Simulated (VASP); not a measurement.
# AlB2As3 (P6_3mc) in VASP: relaxation of cell and atoms with PBE

Aim: the relaxation of cell and atoms of AlB2As3 with PBE.

Program: VASP 6.6.1. These are calculated values, not measurements. Logs are shortened: lines on timing, memory, paths and dates and some standing lists are left out, and cuts for length are marked.

## 1. The cell of the first run

Symmetry: P6_3mc, No. 186, hexagonal system. Conventional cell: a = 3.582 Å, b = 3.582 Å, c = 18.234 Å, α = 90.00°, β = 90.00°, γ = 120.00°. Al (site symmetry 3m) has 4 As at 2.34 to 2.48 Å within 3.1 Å. Within 2.8 Å of B (site symmetry 3m) lie 4 As at 2.09 to 2.17 Å. B (site symmetry 3m) has 4 As at 2.11 to 2.18 Å within 2.8 Å. As (site symmetry 3m) has 3 B at 2.18 Å and 1 Al at 2.48 Å within 2.9 Å. Within 2.8 Å of As (site symmetry 3m) lie 1 B at 2.09 Å and 3 Al at 2.34 Å. As (site symmetry 3m) has 4 B at 2.11 to 2.17 Å within 2.8 Å.

## 2. Relaxation of cell and atoms, PBE

The input, INCAR:

```
SYSTEM = AlB2As3
PREC = Accurate ; ENCUT = 600
EDIFF = 1E-6 ; ISMEAR = 0
SIGMA = 0.01 ; LREAL = .False.
LASPH = .True. ; NELM = 100
ALGO = Normal ; ISIF = 3
LWAVE = .False. ; LCHARG = .False.
GGA = PE ; IBRION = 2
NSW = 100 ; EDIFFG = -0.01
```

The input, KPOINTS:

```
regular mesh
0
Gamma
  12 12 2
  0 0 0
```

The input, POSCAR:

```
AlB2As3
1.0
    3.5816515026      0.0000000000      0.0000000000
   -1.7908257513      3.1018011887      0.0000000000
    0.0000000000      0.0000000000     18.2341612690
Al B As
2 4 6
Direct
    0.3333333333      0.6666666667      0.0019359334
    0.6666666667      0.3333333333      0.5019359334
    0.3333333333      0.6666666667      0.3275116968
    0.3333333333      0.6666666667      0.6752158450
    0.6666666667      0.3333333333      0.1752158450
    0.6666666667      0.3333333333      0.8275116968
    0.3333333333      0.6666666667      0.1381733536
    0.3333333333      0.6666666667      0.4421663170
    0.3333333333      0.6666666667      0.7909968642
    0.6666666667      0.3333333333      0.2909968642
    0.6666666667      0.3333333333      0.6381733536
    0.6666666667      0.3333333333      0.9421663170
```

Potentials or basis: VASP PAW PBE potentials, release 64 (Al, B, As).

Run with:

```
$ cat potpaw_PBE.64/Al/POTCAR potpaw_PBE.64/B/POTCAR potpaw_PBE.64/As/POTCAR > POTCAR
$ mpirun -np 1 vasp_std > vasp.out
```

OUTCAR:

```text
SYSTEM = AlB2As3
   PREC = Accurate
   ENCUT = 600
   EDIFF = 1E-6
   ISMEAR = 0
   LREAL = .False.
   LASPH = .True.
   NELM = 100
   ISIF = 3
   GGA = PE
   IBRION = 2
   NSW = 100
   EDIFFG = -0.01

 ion  position               nearest neighbor table
   1  0.333  0.667  0.002-  12 2.34  12 2.34  12 2.34   7 2.48
   2  0.667  0.333  0.502-   8 2.34   8 2.34   8 2.34  11 2.48
   3  0.333  0.667  0.328-   8 2.09  10 2.17  10 2.17  10 2.17
   4  0.333  0.667  0.675-   9 2.11  11 2.18  11 2.18  11 2.18
   5  0.667  0.333  0.175-  10 2.11   7 2.18   7 2.18   7 2.18
   6  0.667  0.333  0.828-  12 2.09   9 2.17   9 2.17   9 2.17
   7  0.333  0.667  0.138-   5 2.18   5 2.18   5 2.18   1 2.48
   8  0.333  0.667  0.442-   3 2.09   2 2.34   2 2.34   2 2.34
   9  0.333  0.667  0.791-   4 2.11   6 2.17   6 2.17   6 2.17
  10  0.667  0.333  0.291-   5 2.11   3 2.17   3 2.17   3 2.17
  11  0.667  0.333  0.638-   4 2.18   4 2.18   4 2.18   2 2.48
  12  0.667  0.333  0.942-   6 2.09   1 2.34   1 2.34   1 2.34

  LATTYP: Found a hexagonal cell.
 ALAT       =     3.5816515026
 C/A-ratio  =     5.0909925926

  Lattice vectors:

 A1 = (   3.5816515026,   0.0000000000,   0.0000000000)
 A2 = (  -1.7908257513,   3.1018011887,   0.0000000000)
 A3 = (   0.0000000000,   0.0000000000,  18.2341612690)

Analysis of symmetry for initial positions (statically):
=====================================================================
 Subroutine PRICEL returns:
 Original cell was already a primitive cell.

 Routine SETGRP: Setting up the symmetry group for a
 hexagonal supercell.

 Subroutine GETGRP returns: Found 12 space group operations
 (whereof  6 operations were pure point group operations)
 out of a pool of 24 trial point group operations.

The static configuration has the point symmetry C_3v.
 The point group associated with its full space group is C_6v.

Analysis of symmetry for dynamics (positions and initial velocities):
=====================================================================
 Subroutine PRICEL returns:
 Original cell was already a primitive cell.

 Routine SETGRP: Setting up the symmetry group for a
 hexagonal supercell.

 Subroutine GETGRP returns: Found 12 space group operations
 (whereof  6 operations were pure point group operations)
 out of a pool of 24 trial point group operations.

The dynamic configuration has the point symmetry C_3v.
 The point group associated with its full space group is C_6v.

 Subroutine INISYM returns: Found 12 space group operations
 (whereof  6 operations are pure point group operations),
 and found     1 'primitive' translations

----------------------------------------------------------------------------------------

                                     Primitive cell

  volume of cell :     202.5737

  direct lattice vectors                    reciprocal lattice vectors
     3.581651503  0.000000000  0.000000000     0.279200810  0.161196663  0.000000000
    -1.790825751  3.101801189  0.000000000     0.000000000  0.322393325  0.000000000
     0.000000000  0.000000000 18.234161269     0.000000000  0.000000000  0.054842117

  length of vectors
     3.581651503  3.581651503 18.234161269     0.322393325  0.322393325  0.054842117

  position of ions in fractional coordinates (direct lattice)
     0.333333333  0.666666667  0.001935933
     0.666666667  0.333333333  0.501935933
     0.333333333  0.666666667  0.327511697
     0.333333333  0.666666667  0.675215845
     0.666666667  0.333333333  0.175215845
     0.666666667  0.333333333  0.827511697
     0.333333333  0.666666667  0.138173354
     0.333333333  0.666666667  0.442166317
     0.333333333  0.666666667  0.790996864
     0.666666667  0.333333333  0.290996864
     0.666666667  0.333333333  0.638173354
     0.666666667  0.333333333  0.942166317

  ion indices of the primitive-cell ions
   primitive index   ion index
                 1           1
                 2           2
                 3           3
                 4           4
                 5           5
                 6           6
                 7           7
                 8           8
                 9           9
                10          10
                11          11
                12          12

----------------------------------------------------------------------------------------

 KPOINTS: regular mesh

Automatic generation of k-mesh.
 Grid dimensions read from file:
 generate k-points for:   12   12    2

 Generating k-lattice:

  Cartesian coordinates                     Fractional coordinates (reciprocal lattice)
     0.023266734  0.013433055  0.000000000     0.083333333  0.000000000  0.000000000
     0.000000000  0.026866110  0.000000000     0.000000000  0.083333333  0.000000000
     0.000000000  0.000000000  0.027421058     0.000000000  0.000000000  0.500000000

  Length of vectors
     0.026866110  0.026866110  0.027421058

  Shift w.r.t. Gamma in fractional coordinates (k-lattice)
     0.000000000  0.000000000  0.000000000

 Subroutine IBZKPT returns following result:
 ===========================================

 Found     38 irreducible k-points:

 Following reciprocal coordinates:
            Coordinates               Weight
  0.000000  0.000000  0.000000      1.000000
  0.083333  0.000000  0.000000      6.000000
  0.166667  0.000000  0.000000      6.000000
  0.250000  0.000000  0.000000      6.000000
  0.333333  0.000000  0.000000      6.000000
  0.416667  0.000000  0.000000      6.000000
[... 16 lines left out ...]
  0.250000  0.000000  0.500000      6.000000
  0.333333  0.000000  0.500000      6.000000
 [... further k-points ...]
   k-points           NKPTS =     38   k-points in BZ     NKDIM =     38   number of bands    NBANDS=     31
   number of dos      NEDOS =    301   number of ions     NIONS =     12
   total plane-waves  NPLWV = 135000
   dimension x,y,z NGX =    30 NGY =   30 NGZ =  150
   dimension x,y,z NGXF=    60 NGYF=   60 NGZF=  300
   ions per type =               2   4   6
   NGX,Y,Z   is equivalent  to a cutoff of  13.92, 13.92, 13.68 a.u.
   NGXF,Y,Z  is equivalent  to a cutoff of  27.85, 27.85, 27.35 a.u.
 SYSTEM =  AlB2As3
   PREC   = accura    normal or accurate (medium, high low for compatibility)
   ISTART =      0    job   : 0-new  1-cont  2-samecut
   ICHARG =      2    charge: 1-file 2-atom 10-const
   ISPIN  =      1    spin polarized calculation?
   LNONCOLLINEAR =      F non collinear calculations
   LSORBIT =      F    spin-orbit coupling
   LASPH  =      T    aspherical Exc in radial PAW
   ENCUT  =  600.0 eV  44.10 Ry    6.64 a.u.   7.15  7.15 36.42*2*pi/ulx,y,z
   NELM   =    100;   NELMIN=  2; NELMDL= -5     # of ELM steps
   EDIFF  = 0.1E-05   stopping-criterion for ELM
   LREAL  =      F    real-space projection
   EDIFFG = -.1E-01   stopping-criterion for IOM
   NSW    =    100    number of steps for IOM
   IBRION =      2    ionic relax: 0-MD 1-quasi-New 2-CG
   NFREE  =      1    steps in history (QN), initial steepest desc. (CG)
   ISIF   =      3    stress and relaxation
   ISYM   =      2    0-nonsym 1-usesym 2-fastsym
   POTIM  = 0.5000    time-step for ionic-motion
   TEBEG  =    0.0;   TEEND  =   0.0 temperature during run
   PSTRESS=    0.0 pullay stress
   NELECT =      48.0000    total number of electrons
   NUPDOWN=      -1.0000    fix difference up-down
   EMIN   =  10.00;   EMAX   =-10.00  energy-range for DOS
   EFERMI =   0.00;   METHOD = LEGACY
   ISMEAR =     0;   SIGMA  =   0.01  broadening in eV -4-tet -1-fermi 0-gaus
   EFERMI_NEDOS =   21; number of points for ismear=-14 and -15
   IALGO  =     38    algorithm
   IMIX   =      4    mixing-type and parameters
     AMIX     =   0.40;   BMIX     =  1.00
     AMIX_MAG =   1.60;   BMIX_MAG =  1.00
  volume/ion in A,a.u.               =      16.88       113.92
  Fermi-wavevector in a.u.,A,eV,Ry     =   1.013042  1.914372 13.963041  1.026255
  Thomas-Fermi vector in A             =   2.146188
   LORBIT       =      0    0 simple, 1 ext, 2 COOP (PROOUT), +10 PAW based schemes
   GGA     = PE    functional components
   LHFCALC =     F    Hartree Fock is set to
   AEXX    =    0.0000 exact exchange contribution
   IVDW    =     0    specifies the selected vdW correction
   LEPSILON=     F    determine dielectric tensor
   LRPA    =     F    only Hartree local field effects (RPA)
 conjugate gradient relaxation of ions
 non-spin polarized calculation
 Gauss-broadening in eV      SIGMA  =   0.01
  energy-cutoff  :      600.00
  volume of cell :      202.57
 maximum number of plane-waves:      6813
 NGX is ok and might be reduce to    30

--------------------------------------- Ionic step        1  -------------------------------------------

 number of electron      48.0000001 magnetization

 Free energy of the ion-electron system (eV)
  ---------------------------------------------------
  ext. energy  EPLUGINS =         0.00000000
  ---------------------------------------------------
  free energy    TOTEN  =       -61.80186513 eV

  energy without entropy =      -61.80186513  energy(sigma->0) =      -61.80186513

------------------------ aborting loop because EDIFF is reached ----------------------------------------

  FORCE on cell =-STRESS in cart. coord.  units (eV):
  Direction    XX          YY          ZZ          XY          YZ          ZX
  --------------------------------------------------------------------------------------
  -------------------------------------------------------------------------------------
  Total        0.2297384      0.2297384      0.7280794      0.0000000      0.0000000      0.0000000
  in kB        1.8170260      1.8170260      5.7584589      0.0000000      0.0000000      0.0000000
  external PRESSURE =       3.1308370 kB  Pullay stress =       0.0000000 kB
[... 169 lines left out ...]
  energy  without entropy=      -61.8026854571  energy(sigma->0) =      -61.80268546

--------------------------------------- Ionic step        5  -------------------------------------------

 number of electron      48.0000000 magnetization

 Free energy of the ion-electron system (eV)
  ---------------------------------------------------
  ext. energy  EPLUGINS =         0.00000000
  ---------------------------------------------------
  free energy    TOTEN  =       -61.80272684 eV

  energy without entropy =      -61.80272684  energy(sigma->0) =      -61.80272684

 E-fermi :   6.0296     XC(G=0):  -9.8700

 val. band max:        5.9447665575   @ k =   0.0000   0.0000   0.0000
 cond. band min:       6.0815936474   @ k =   0.3333   0.0000   0.0000
 fundamental gap:      0.1368270899
 Fermi energy:         6.0295814202

 k-point     1 :       0.0000    0.0000    0.0000
  band No.  band energies     occupation
      1      -9.0079      2.00000
      2      -8.9148      2.00000
      3      -8.0969      2.00000
      4      -7.7104      2.00000
      5      -6.9980      2.00000
      6      -6.5403      2.00000
[... 805 lines left out ...]
     30       7.8678      0.00000
     31       8.6085      0.00000

 [... further k-points ...]

------------------------ aborting loop because EDIFF is reached ----------------------------------------

  FORCE on cell =-STRESS in cart. coord.  units (eV):
  Direction    XX          YY          ZZ          XY          YZ          ZX
  --------------------------------------------------------------------------------------
  -------------------------------------------------------------------------------------
  Total       -0.0112657     -0.0112657      0.0023743     -0.0000000      0.0000000      0.0000000
  in kB       -0.0888324     -0.0888324      0.0187219     -0.0000000      0.0000000      0.0000000
  external PRESSURE =      -0.0529810 kB  Pullay stress =       0.0000000 kB
[... 27 lines left out ...]
  FREE ENERGIE OF THE ION-ELECTRON SYSTEM (eV)
  ---------------------------------------------------
  free  energy   TOTEN  =       -61.8027268396 eV

  energy  without entropy=      -61.8027268396  energy(sigma->0) =      -61.80272684

 reached required accuracy - stopping structural energy minimisation
```

Wall time 29 min (1 thread of Intel Xeon 8259CL, shared host); peak memory 0.55 GiB.

Results:

| Item | Value |
| --- | --- |
| Free energy | -61.8027 eV |
| Relaxed volume | 16.93 Å³/atom |
| Relaxed cell | a = 3.583 Å, b = 3.583 Å, c = 18.271 Å, α = 90.00°, β = 90.00°, γ = 120.00° |
| Space group after relaxing (to 0.1 Å) | P6_3mc (No. 186) |
| Energy gained by relaxing | 0.1 meV/atom |
| Ionic steps | 5 |
| Pressure after relaxing | 0.0 GPa |
| Largest force after relaxing | 0.005 eV/Å |
| Band gap on the k mesh | 0.14 eV (least direct gap 0.39 eV) |

Forces in eV/Å, atoms in the order of the input:
```
Al   0.000  0.000 -0.003
Al   0.000  0.000 -0.003
B    0.000  0.000  0.001
B    0.000  0.000  0.002
B    0.000  0.000  0.002
B    0.000  0.000  0.001
As   0.000  0.000 -0.001
As   0.000  0.000 -0.004
As   0.000  0.000  0.005
As   0.000  0.000  0.005
As   0.000  0.000 -0.001
As   0.000  0.000 -0.004
```

The path:
```csv
step,energy change (eV),largest force (eV/Å),pressure (GPa),volume (Å³)
1,0.0000,0.0119,0.31,202.57
2,-0.0006,0.0193,-0.19,203.54
3,-0.0008,0.0154,-0.01,203.19
4,-0.0008,0.0154,-0.02,203.21
5,-0.0009,0.0052,-0.01,203.19
```

Final structure:
```yaml
crystal:
  lattice:
    - [3.58341, 0.00000, 0.00000]
    - [-1.79170, 3.10332, 0.00000]
    - [0.00000, 0.00000, 18.27146]
  atoms:
    - { symbol: Al, position: [0.33333, 0.66667, 0.00192] }
    - { symbol: Al, position: [0.66667, 0.33333, 0.50192] }
    - { symbol: B, position: [0.33333, 0.66667, 0.32757] }
    - { symbol: B, position: [0.33333, 0.66667, 0.67527] }
    - { symbol: B, position: [0.66667, 0.33333, 0.17527] }
    - { symbol: B, position: [0.66667, 0.33333, 0.82757] }
    - { symbol: As, position: [0.33333, 0.66667, 0.13814] }
    - { symbol: As, position: [0.33333, 0.66667, 0.44215] }
    - { symbol: As, position: [0.33333, 0.66667, 0.79096] }
    - { symbol: As, position: [0.66667, 0.33333, 0.29096] }
    - { symbol: As, position: [0.66667, 0.33333, 0.63814] }
    - { symbol: As, position: [0.66667, 0.33333, 0.94215] }
```

Caveat: semilocal functionals underestimate gaps, and a narrow one can read as zero. A k mesh can miss the band edges.
